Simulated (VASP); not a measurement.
# Ti4C5 in VASP: notebook

Aim: see how the results for Ti4C5 move with the level of theory and the settings. Levels: r2SCAN, PBEsol. Tasks: single point.

All numbers are computed with VASP 6.6.1; they aren't measurements. Logs are shortened: lines on timing, memory, paths and dates and some standing lists are left out, and cuts for length are marked.

**1. The cell of the first run**

The cell holds a slab with vacuum, 9 atoms: a = 3.060 Å, b = 3.060 Å, c = 27.746 Å, α = 90.00°, β = 90.00°, γ = 120.00°.

**2. Single point, r2SCAN**

Contents of POSCAR:

```
Ti4C5
1.0
    3.0603581490      0.0000000000      0.0000000000
   -1.5301790745      2.6503479017      0.0000000000
    0.0000000000      0.0000000000     27.7457018777
C Ti
5 4
Direct
    0.3333333333      0.6666666667      0.3063537566
    0.0000000000      0.0000000000      0.3964135423
    0.6666666667      0.3333333333      0.4864946017
    0.3333333333      0.6666666667      0.5792580209
    0.6666666667      0.8333333334      0.6614094445
    0.6666666667      0.3333333333      0.3513836495
    0.3333333333      0.6666666667      0.4414434351
    0.0000000000      0.0000000000      0.5295768640
    0.6666666667      0.3333333333      0.6163519840
```

Contents of INCAR.step1:

```
PREC = Accurate
ENCUT = 520
ISMEAR = 0
SIGMA = 0.1
LREAL = False
LASPH = True
NELM = 60
LDIPOL = True
IDIPOL = 3
DIPOL = 0.5 0.5 0.485
NBANDS = 44
GGA = PE
ALGO = Normal
EDIFF = 1E-4
LWAVE = True
LCHARG = False
```

Contents of INCAR.step2:

```
PREC = Accurate
ENCUT = 520
EDIFF = 1E-6
ISMEAR = 0
SIGMA = 0.1
LREAL = False
LASPH = True
NELM = 60
ALGO = Normal
ISIF = 2
LWAVE = False
LCHARG = False
LDIPOL = True
IDIPOL = 3
DIPOL = 0.5 0.5 0.485
METAGGA = R2SCAN
LMIXTAU = True
NBANDS = 44
ISTART = 1
```

Contents of KPOINTS:

```
regular mesh
0
Gamma
  12 12 1
```

Potentials or basis: VASP PAW PBE potentials, release 64 (C, Ti_sv).

On the command line:

```console
cat potpaw_PBE.64/C/POTCAR potpaw_PBE.64/Ti_sv/POTCAR > POTCAR
cp INCAR.step1 INCAR
mpirun -np 1 vasp_std > vasp.out
cp INCAR.step2 INCAR
mpirun -np 1 vasp_std > vasp.out
```

OUTCAR:

```text
PREC = Accurate
   ENCUT = 520
   EDIFF = 1E-6
   ISMEAR = 0
   LREAL = False
   LASPH = True
   NELM = 60
   ISIF = 2
   METAGGA = R2SCAN
   ISTART = 1

 ion  position               nearest neighbor table
   1  0.333  0.667  0.306-   6 2.16   6 2.16   6 2.16
   2  0.000  0.000  0.396-   7 2.16   6 2.16   7 2.16   6 2.16   7 2.16   6 2.16
   3  0.667  0.333  0.486-   8 2.13   8 2.13   8 2.13   7 2.16   7 2.16   7 2.16
   4  0.333  0.667  0.579-   9 2.04   9 2.04   9 2.04   8 2.24   8 2.24   8 2.24
   5  0.667  0.833  0.661-   9 1.98   9 1.98
   6  0.667  0.333  0.351-   2 2.16   2 2.16   2 2.16   1 2.16   1 2.16   1 2.16
   7  0.333  0.667  0.441-   2 2.16   2 2.16   2 2.16   3 2.16   3 2.16   3 2.16
   8  0.000  0.000  0.530-   3 2.13   3 2.13   3 2.13   4 2.24   4 2.24   4 2.24
   9  0.667  0.333  0.616-   5 1.98   5 1.98   4 2.04   4 2.04   4 2.04

  LATTYP: Found a hexagonal cell.
 ALAT       =     3.0603581490
 C/A-ratio  =     9.0661617127

  Lattice vectors:

 A1 = (   3.0603581490,   0.0000000000,   0.0000000000)
 A2 = (  -1.5301790745,   2.6503479017,   0.0000000000)
 A3 = (   0.0000000000,   0.0000000000,  27.7457018777)

Analysis of symmetry for initial positions (statically):
=====================================================================
 Subroutine PRICEL returns:
 Original cell was already a primitive cell.

 Routine SETGRP: Setting up the symmetry group for a
 hexagonal supercell.

 Subroutine GETGRP returns: Found  2 space group operations
 (whereof  2 operations were pure point group operations)
 out of a pool of 24 trial point group operations.

The static configuration has the point symmetry C_1h.

Analysis of symmetry for dynamics (positions and initial velocities):
=====================================================================
 Subroutine PRICEL returns:
 Original cell was already a primitive cell.

 Routine SETGRP: Setting up the symmetry group for a
 hexagonal supercell.

 Subroutine GETGRP returns: Found  2 space group operations
 (whereof  2 operations were pure point group operations)
 out of a pool of 24 trial point group operations.

The dynamic configuration has the point symmetry C_1h.

 Subroutine INISYM returns: Found  2 space group operations
 (whereof  2 operations are pure point group operations),
 and found     1 'primitive' translations

----------------------------------------------------------------------------------------

                                     Primitive cell

  volume of cell :     225.0458

  direct lattice vectors                    reciprocal lattice vectors
     3.060358149  0.000000000  0.000000000     0.326759141  0.188654478  0.000000000
    -1.530179074  2.650347902  0.000000000     0.000000000  0.377308956  0.000000000
     0.000000000  0.000000000 27.745701878     0.000000000  0.000000000  0.036041618

  length of vectors
     3.060358149  3.060358149 27.745701878     0.377308956  0.377308956  0.036041618

  position of ions in fractional coordinates (direct lattice)
     0.333333333  0.666666667  0.306353757
     0.000000000  0.000000000  0.396413542
     0.666666667  0.333333333  0.486494602
     0.333333333  0.666666667  0.579258021
     0.666666667  0.833333333  0.661409445
     0.666666667  0.333333333  0.351383650
     0.333333333  0.666666667  0.441443435
     0.000000000  0.000000000  0.529576864
     0.666666667  0.333333333  0.616351984

  ion indices of the primitive-cell ions
   primitive index   ion index
                 1           1
                 2           2
                 3           3
                 4           4
                 5           5
                 6           6
                 7           7
                 8           8
                 9           9

----------------------------------------------------------------------------------------

 KPOINTS: regular mesh

Automatic generation of k-mesh.
 Grid dimensions read from file:
 generate k-points for:   12   12    1

 Generating k-lattice:

  Cartesian coordinates                     Fractional coordinates (reciprocal lattice)
     0.027229928  0.015721207  0.000000000     0.083333333  0.000000000  0.000000000
     0.000000000  0.031442413  0.000000000     0.000000000  0.083333333  0.000000000
     0.000000000  0.000000000  0.036041618     0.000000000  0.000000000  1.000000000

  Length of vectors
     0.031442413  0.031442413  0.036041618

  Shift w.r.t. Gamma in fractional coordinates (k-lattice)
     0.000000000  0.000000000  0.000000000

 Subroutine IBZKPT returns following result:
 ===========================================

 Found     43 irreducible k-points:

 Following reciprocal coordinates:
            Coordinates               Weight
  0.000000  0.000000  0.000000      1.000000
  0.083333  0.000000  0.000000      2.000000
  0.000000  0.083333  0.000000      4.000000
  0.166667  0.000000  0.000000      2.000000
  0.000000  0.166667  0.000000      4.000000
  0.250000  0.000000  0.000000      2.000000
[... 16 lines left out ...]
 -0.083333  0.416667  0.000000      4.000000
 -0.416667  0.333333  0.000000      4.000000
 [... further k-points ...]
   k-points           NKPTS =     43   k-points in BZ     NKDIM =     43   number of bands    NBANDS=     44
   number of dos      NEDOS =    301   number of ions     NIONS =      9
   total plane-waves  NPLWV = 120960
   dimension x,y,z NGX =    24 NGY =   24 NGZ =  210
   dimension x,y,z NGXF=    48 NGYF=   48 NGZF=  420
   ions per type =               5   4
   NGX,Y,Z   is equivalent  to a cutoff of  13.04, 13.04, 12.58 a.u.
   NGXF,Y,Z  is equivalent  to a cutoff of  26.07, 26.07, 25.17 a.u.
 SYSTEM =  unknown system
   PREC   = accura    normal or accurate (medium, high low for compatibility)
   ISTART =      1    job   : 0-new  1-cont  2-samecut
   ICHARG =      0    charge: 1-file 2-atom 10-const
   ISPIN  =      1    spin polarized calculation?
   LNONCOLLINEAR =      F non collinear calculations
   LSORBIT =      F    spin-orbit coupling
   LASPH  =      T    aspherical Exc in radial PAW
   ENCUT  =  520.0 eV  38.22 Ry    6.18 a.u.   5.69  5.69 51.59*2*pi/ulx,y,z
   NELM   =     60;   NELMIN=  2; NELMDL=  0     # of ELM steps
   EDIFF  = 0.1E-05   stopping-criterion for ELM
   LREAL  =      F    real-space projection
   EDIFFG = 0.1E-04   stopping-criterion for IOM
   NSW    =      0    number of steps for IOM
   IBRION =     -1    ionic relax: 0-MD 1-quasi-New 2-CG
   NFREE  =      0    steps in history (QN), initial steepest desc. (CG)
   ISIF   =      2    stress and relaxation
   ISYM   =      2    0-nonsym 1-usesym 2-fastsym
   POTIM  = 0.5000    time-step for ionic-motion
   TEBEG  =    0.0;   TEEND  =   0.0 temperature during run
   PSTRESS=    0.0 pullay stress
   NELECT =      68.0000    total number of electrons
   NUPDOWN=      -1.0000    fix difference up-down
   EMIN   =  10.00;   EMAX   =-10.00  energy-range for DOS
   EFERMI =   0.00;   METHOD = LEGACY
   ISMEAR =     0;   SIGMA  =   0.10  broadening in eV -4-tet -1-fermi 0-gaus
   EFERMI_NEDOS =   21; number of points for ismear=-14 and -15
   IALGO  =     38    algorithm
   IMIX   =      4    mixing-type and parameters
     AMIX     =   0.40;   BMIX     =  1.00
     AMIX_MAG =   1.60;   BMIX_MAG =  1.00
  volume/ion in A,a.u.               =      25.01       168.74
  Fermi-wavevector in a.u.,A,eV,Ry     =   1.098553  2.075963 16.419753  1.206818
  Thomas-Fermi vector in A             =   2.234932
   LORBIT       =      0    0 simple, 1 ext, 2 COOP (PROOUT), +10 PAW based schemes
   METAGGA = R2SCAN    functional components
   LHFCALC =     F    Hartree Fock is set to
   AEXX    =    0.0000 exact exchange contribution
   IVDW    =     0    specifies the selected vdW correction
   LEPSILON=     F    determine dielectric tensor
   LRPA    =     F    only Hartree local field effects (RPA)
 non-spin polarized calculation
 Gauss-broadening in eV      SIGMA  =   0.10
  energy-cutoff  :      520.00
  volume of cell :      225.05
 maximum number of plane-waves:      6082
   NGX = 11   NGY = 11   NGZ =103

 dipolmoment           0.000000      0.000000      0.000468 electrons x Angstroem

 number of electron      67.9999992 magnetization

 dipolmoment           0.000000      0.000000     -0.029839 electrons x Angstroem

 Free energy of the ion-electron system (eV)
  ---------------------------------------------------
  ext. energy  EPLUGINS =         0.00000000
  ---------------------------------------------------
  free energy    TOTEN  =      -100.17254069 eV

  energy without entropy =     -100.14252518  energy(sigma->0) =     -100.15753293

 E-fermi :  -0.3128     XC(G=0):  -5.9082

 val. band max:       -0.3252560719   @ k =   0.0833   0.0833   0.0000
 cond. band min:      -0.3027196076   @ k =   0.3333   0.1667   0.0000
 fundamental gap:      0.0225364643
 Fermi energy:        -0.3128163735

 k-point     1 :       0.0000    0.0000    0.0000
  band No.  band energies     occupation
      1     -59.5410      2.00000
      2     -59.4140      2.00000
      3     -58.9254      2.00000
      4     -58.6953      2.00000
      5     -34.9380      2.00000
      6     -34.6362      2.00000
[... 36 lines left out ...]
     43       2.4846      0.00000
     44       2.6261      0.00000

 k-point     2 :       0.0833    0.0000    0.0000
  band No.  band energies     occupation
      1     -59.5374      2.00000
      2     -59.4108      2.00000
      3     -58.9220      2.00000
      4     -58.6918      2.00000
      5     -34.9289      2.00000
      6     -34.6458      2.00000
[... 1026 lines left out ...]
 k-point    24 :      -0.4167    0.3333    0.0000
  band No.  band energies     occupation
      1     -59.4931      2.00000
      2     -59.3721      2.00000
      3     -58.8807      2.00000
      4     -58.6457      2.00000
      5     -34.9344      2.00000
      6     -34.8591      2.00000
[... 36 lines left out ...]
     43       2.9450      0.00000
     44       3.1796      0.00000

 [... further k-points ...]

------------------------ aborting loop because EDIFF is reached ----------------------------------------

 vacuum level on the upper side and lower side of the slab       (xc-potential included)        -0.339         0.317

  FORCE on cell =-STRESS in cart. coord.  units (eV):
  Direction    XX          YY          ZZ          XY          YZ          ZX
  --------------------------------------------------------------------------------------
  -------------------------------------------------------------------------------------
  Total        1.2769205      3.6199343      0.4321923     -2.0291095     -0.1916885     -0.3319885
  in kB        9.0908308     25.7715428      3.0769242    -14.4459204     -1.3646959     -2.3635393
  external PRESSURE =      12.6464326 kB  Pullay stress =       0.0000000 kB

 VOLUME and BASIS-vectors are now :
 -----------------------------------------------------------------------------
  energy-cutoff  :      520.00
  volume of cell :      225.05
      direct lattice vectors                 reciprocal lattice vectors
     3.060358149  0.000000000  0.000000000     0.326759141  0.188654478  0.000000000
    -1.530179074  2.650347902  0.000000000     0.000000000  0.377308956  0.000000000
     0.000000000  0.000000000 27.745701878     0.000000000  0.000000000  0.036041618

 POSITION                                       TOTAL-FORCE (eV/Angst)
 -----------------------------------------------------------------------------------
     -0.00000      1.76690      8.50000        -0.006603     -0.003812      0.999666
      0.00000      0.00000     10.99877         0.012657      0.007307     -0.348784
      1.53018      0.88345     13.49813         0.039881      0.023025     -0.065234
     -0.00000      1.76690     16.07192        -0.353836     -0.204287     -2.275626
      0.76509      2.20862     18.35127        -0.056336     -0.032525      0.044257
      1.53018      0.88345      9.74939         0.014374      0.008299     -0.786806
     -0.00000      1.76690     12.24816         0.008094      0.004673     -0.037392
      0.00000      0.00000     14.69348         0.130602      0.075403      0.675713
      1.53018      0.88345     17.10112         0.211168      0.121918      1.794205
 -----------------------------------------------------------------------------------
    total drift:                                0.000448      0.000259     -0.000644

  FREE ENERGIE OF THE ION-ELECTRON SYSTEM (eV)
  ---------------------------------------------------
  free  energy   TOTEN  =      -100.1725406901 eV

  energy  without entropy=     -100.1425251774  energy(sigma->0) =     -100.15753293

 vacuum level on the upper side and lower side of the slab         5.903         6.571
```

Wall time 1.9 h (1 thread of Intel Xeon 8259CL, shared host); peak memory 0.61 GiB.

What came out:

```
Free energy            : -100.1725 eV
Largest force          : 2.312 eV/Å
Band gap on the k mesh : zero (bands 34 and 35 overlap by 0.78 eV)
```

Forces in eV/Å, atoms in the order of the input:
```
C   -0.007 -0.004  1.000
C    0.013  0.007 -0.349
C    0.040  0.023 -0.065
C   -0.354 -0.204 -2.276
C   -0.056 -0.033  0.044
Ti   0.014  0.008 -0.787
Ti   0.008  0.005 -0.037
Ti   0.131  0.075  0.676
Ti   0.211  0.122  1.794
```

Caveat: the PAW data sets were made with another functional, which shifts forces and pressure a little.

**3. Single point, r2SCAN**

POSCAR: that of step 2 with these lines changed.

```diff
@@ -12,3 +12,3 @@
     0.3333333333      0.6666666667      0.5792580209
-    0.6666666667      0.8333333334      0.6614094445
+    0.6666666667      0.8333333334      0.6866385774
     0.6666666667      0.3333333333      0.3513836495
```

Contents of INCAR.step1:

```
SYSTEM = Ti4C5
PREC = Accurate ; ENCUT = 520
ISMEAR = 0 ; SIGMA = 0.1
LREAL = .False. ; LASPH = .True.
NELM = 100 ; LDIPOL = .True.
IDIPOL = 3 ; DIPOL = 0.5 0.5 0.488
NBANDS = 44 ; GGA = PE
ALGO = Normal ; EDIFF = 1E-4
LWAVE = .True. ; LCHARG = .False.
```

Contents of INCAR.step2:

```
SYSTEM = Ti4C5
PREC = Accurate ; ENCUT = 520
EDIFF = 1E-6 ; ISMEAR = 0
SIGMA = 0.1 ; LREAL = .False.
LASPH = .True. ; NELM = 100
ALGO = Normal ; ISIF = 2
LWAVE = .False. ; LCHARG = .False.
LDIPOL = .True. ; IDIPOL = 3
DIPOL = 0.5 0.5 0.488 ; METAGGA = R2SCAN
LMIXTAU = .True. ; NBANDS = 44
ISTART = 1
```

Contents of KPOINTS:

```
Automatic mesh
0
Gamma
  12 12 1
  0 0 0
```

Potentials or basis: VASP PAW PBE potentials, release 64 (C, Ti_sv).

On the command line:

```console
cat potpaw_PBE.64/C/POTCAR potpaw_PBE.64/Ti_sv/POTCAR > POTCAR
cp INCAR.step1 INCAR
mpirun -np 1 vasp_std > vasp.out
cp INCAR.step2 INCAR
mpirun -np 1 vasp_std > vasp.out
```

It took 34 min on 1 thread of Intel Xeon 6975P-C (Granite Rapids), shared host; peak memory 0.59 GiB.

The run converged. Its results:

- Free energy: -99.1800 eV
- Largest force: 3.322 eV/Å
- Band gap on the k mesh: zero (bands 34 and 35 overlap by 0.83 eV)

Forces on the atoms (eV/Å):
```
C    0.018  0.010  1.055
C    0.001  0.001 -0.379
C   -0.019 -0.011 -0.027
C   -0.286 -0.165 -1.266
C    0.213  0.123 -2.161
Ti  -0.031 -0.018 -0.822
Ti  -0.002 -0.001  0.051
Ti   0.024  0.014  0.228
Ti   0.082  0.048  3.321
```

Levels at points of the mesh, in eV from the Fermi level:
| k point | band 31 | band 32 | band 33 | band 34 | band 35 | band 36 | band 37 | band 38 |
| --- | --- | --- | --- | --- | --- | --- | --- | --- |
| (0.00, 0.00, 0.00) | -0.54 | 0.09 | 0.52 | 0.55 | 0.97 | 1.10 | 1.46 | 1.70 |
| (0.50, 0.00, 0.00) | -1.99 | -1.43 | -1.39 | 0.26 | 0.40 | 0.85 | 1.33 | 1.43 |
| (0.00, 0.50, 0.00) | -1.94 | -1.40 | -1.39 | -0.41 | 0.26 | 0.40 | 1.33 | 1.93 |

Caveat: the PAW data sets were made with another functional, which shifts forces and pressure a little.

**4. Single point, PBEsol**

Contents of INCAR:

```
SYSTEM = Ti4C5
PREC = Accurate
ENCUT = 520
EDIFF = 1E-6
ISMEAR = 0
SIGMA = 0.1
LREAL = .False.
LASPH = .True.
NELM = 120
ALGO = Normal
ISIF = 2
LWAVE = .False.
LCHARG = .False.
LDIPOL = .True.
IDIPOL = 3
DIPOL = 0.5 0.5 0.483
GGA = PS
NBANDS = 44
GGA_COMPAT = .False.
NELMDL = -8
```

KPOINTS is that of step 3.

POSCAR: that of step 3 with these lines changed.

```diff
@@ -12,3 +12,3 @@
     0.3333333333      0.6666666667      0.5792580209
-    0.6666666667      0.8333333334      0.6866385774
+    0.6666666667      0.8333333334      0.6415865543
     0.6666666667      0.3333333333      0.3513836495
```

On the command line:

```console
cat potpaw_PBE.64/C/POTCAR potpaw_PBE.64/Ti_sv/POTCAR > POTCAR
mpirun -np 1 vasp_std > vasp.out
```

It took 35 min on 1 thread of Oxide Virtual Turin-like, shared host; peak memory 0.51 GiB.

Results (log left out):

* Free energy: -77.9348 eV
* Largest force: 6.402 eV/Å
* Band gap on the k mesh: zero (bands 34 and 35 overlap by 0.68 eV)

Forces in eV/Å, atoms in the order of the input:
```
C   -0.010 -0.006  1.090
C    0.016  0.009 -0.312
C    0.088  0.051 -0.074
C   -0.049 -0.029 -2.302
C   -1.573 -0.908  6.139
Ti   0.015  0.009 -0.592
Ti   0.022  0.013 -0.060
Ti   0.257  0.148  0.791
Ti   1.236  0.714 -4.680
```

Levels at points of the mesh, in eV from the Fermi level:
| k point | band 32 | band 33 | band 34 | band 35 | band 36 | band 37 |
| --- | --- | --- | --- | --- | --- | --- |
| (0.00, 0.00, 0.00) | -0.29 | 0.23 | 0.42 | 0.74 | 1.13 | 1.14 |
| (0.50, 0.00, 0.00) | -1.55 | -1.42 | -0.05 | 0.36 | 0.39 | 1.13 |
| (0.00, 0.50, 0.00) | -1.41 | -1.00 | 0.16 | 0.29 | 0.57 | 1.55 |

Caveat: the PAW data sets were made with another functional, which shifts forces and pressure a little.

**5. Summary**

| level | cell | gap on the mesh (eV) | largest force (eV/Å) |
| --- | --- | --- | --- |
| r2SCAN | as given, atomic positions A | none | 2.31 |
| r2SCAN | as given, atomic positions B | none | 3.32 |
| PBEsol | as given, atomic positions C | none | 6.40 |

Alike in all rows: task single point; potentials or basis VASP PAW PBE potentials, release 64 (C, Ti_sv); no spin polarisation; k mesh 12 × 12 × 1; cutoff (eV) 520; smearing gaussian 0.1 eV.

Caveats: the PAW data sets were made with another functional, which shifts forces and pressure a little.

Total energies depend on the potentials used, so only differences within one code and one set of settings carry meaning.

The gap in the log of VASP goes by the Fermi energy; the results here count the filled bands.